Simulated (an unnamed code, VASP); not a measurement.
## ZrHCl4 in VASP and in the unnamed code

```
CELL_PARAMETERS angstrom
4.89228 0.00000 0.00000
0.00000 4.89228 0.00000
0.00000 0.00000 6.98154
ATOMIC_POSITIONS crystal
Zr 0.00000 0.00000 0.00000
H 0.50000 0.50000 0.50000
Cl 0.50000 0.00000 0.76288
Cl 0.00000 0.50000 0.23712
Cl 0.50000 0.00000 0.23712
Cl 0.00000 0.50000 0.76288
```

Change from the starting cell: species swapped into the Na4TeSe type (P4/mmm, No. 123).

Alike in both runs: task relaxation of cell and atoms; functional PBE; k mesh 4 × 4 × 4; occupations gaussian, width 0.1 eV; no spin polarisation.

|  | VASP | unnamed code |
| --- | --- | --- |
| version | VASP 6.6.1 | unnamed code |
| potentials or method | VASP PAW PBE potentials, release 64 (Zr_sv, H, Cl) | scalar-relativistic, plane waves, PAW |
| plane-wave cutoff (eV) | 600 | 420 |
| valence electrons in the cell | 41 | 41 |

```tsv
	VASP	unnamed code	unnamed code less VASP
gap on the k mesh at the Fermi level, each at its own relaxed structure (eV)	none	none	-
relaxed volume (Å³/atom)	20.90	20.70	-0.205
relaxed length of the cell vector where the two differ most in proportion (Å)	6.558	6.511	-0.0466
```

A gap of «none» marks a metal or a gap that the smearing closes.

Noted on VASP's run: the volume moved by over 15 %.

Cost of the runs:

|  | VASP | unnamed code |
| --- | --- | --- |
| wall time | not given | 28 s |
| run on | 1 core | 1 thread |
| processor | Intel Xeon Platinum 8259CL (Skylake/Cascade Lake) | Arm Neoverse V2 |
| launch command | `mpirun -np 1 vasp_std > vasp.out` | `dft run input.yaml --threads 1 --pin off --max-ram 2560MiB --backend cpu --events-out ev --progress --plain --runs-dir out` |

Each run was timed once on a shared host, so it is rough. The unnamed code's time covers its whole relaxation, of 6 steps. The unnamed code was a development build. These times show the scale of the cost.
